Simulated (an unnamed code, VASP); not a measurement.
## TiAl3H: VASP beside the unnamed code

Contents of INCAR:

```
PREC = Accurate
ENCUT = 520
EDIFF = 1E-7
ISMEAR = 0
SIGMA = 0.1
LREAL = F
LASPH = T
NELM = 60
ALGO = Normal
ISIF = 2
LWAVE = F
LCHARG = F
LDIPOL = T
IDIPOL = 3
DIPOL = 0.5 0.5 0.319
NBANDS = 33
```

Contents of KPOINTS:

```
Automatic mesh
0
Gamma
  6 6 1
```

POSCAR

```
TiAl3H
1.0
    5.0133158832      0.0000000000      0.0000000000
    2.1650041019      4.5217356605      0.0000000000
    0.0000000000      0.0000000000     22.0677223531
Al Ti H
6 2 2
Direct
    0.5000000000      0.0000000000      0.1812602105
    0.0000000000      0.5000000000      0.1812602105
    0.0000000000      0.0000000000      0.2418017965
    0.0000000000      0.5000000000      0.3061179612
    0.5000000000      0.0000000000      0.3061179612
    0.5000000000      0.5000000000      0.3655892631
    0.5000000000      0.5000000000      0.2418017965
    0.0000000000      0.0000000000      0.3624433202
    0.0000000000     -0.1177863142      0.5015344210
    0.0000000000      0.1177863142      0.5015344210
```

Input for the unnamed code:

```yaml
crystal:
  lattice:
    - [5.0133158832, 0.0, 0.0]
    - [2.1650041019, 4.5217356605, 0.0]
    - [0.0, 0.0, 22.0677223531]
  atoms:
    - { symbol: Al, position: [0.5, 0.0, 0.1812602105] }
    - { symbol: Al, position: [0.0, 0.5, 0.1812602105] }
    - { symbol: Ti, position: [0.5, 0.5, 0.2418017965] }
    - { symbol: Al, position: [0.0, 0.0, 0.2418017965] }
    - { symbol: Al, position: [0.0, 0.5, 0.3061179612] }
    - { symbol: Al, position: [0.5, 0.0, 0.3061179612] }
    - { symbol: Ti, position: [0.0, 0.0, 0.3624433202] }
    - { symbol: Al, position: [0.5, 0.5, 0.3655892631] }
    - { symbol: H, position: [0.0, -0.1177863142, 0.501534421] }
    - { symbol: H, position: [0.0, 0.1177863142, 0.501534421] }
basis:
  ecutwfc: 420
kpoints:
  mp_grid: { grid: [6, 6, 1] }
hamiltonian:
  xc: lda
  pseudopotentials: { kind: paw, paw: { folder: soft_1 } }
scf:
  occupations: { method: gaussian, width: 0.1 }
output:
  forces: true
  eigenvalues: true
efield:
  axis: 3
  dipole_correction: true
  ramp_width: 0.04
```

Alike in both runs: task single point; functional LDA; k mesh 6 × 6 × 1; occupations gaussian, width 0.1 eV; no spin polarisation.

```csv
,VASP,unnamed code
version,VASP 6.6.1,unnamed code
potentials or method,"VASP PAW LDA potentials, release 64 (Al, Ti_sv, H)","scalar-relativistic, plane waves, PAW"
plane-wave cutoff (eV),520,420
valence electrons in the cell,44,44
```

VASP gave:

```
gap on the k mesh at the Fermi level (eV) : none
rms of the force components (eV/Å)        : 1.083
```

Task: Which values does the unnamed code return?

Result: gap on the k mesh at the Fermi level (eV): none; rms of the force components (eV/Å): 1.085.

The unnamed code warns that its potentials were made for another functional, while VASP's fit it. LDA's correlation is that of Perdew and Zunger in VASP and of Perdew and Wang (1992) in the unnamed code. A gap of «none» marks a metal or a gap that the smearing closes.

How long it took:

- unnamed code: 33 s of wall time on 1 thread of an Arm Neoverse V1, started by `dft run input.yaml --threads 1 --pin off --max-ram 3072MiB --backend cpu --events-out ev --progress --plain --runs-dir out`.

Each time is that of a single run on a shared host, so it is rough. A time includes anything else that the run computed. The unnamed code was a development build. These times show the scale of the cost.
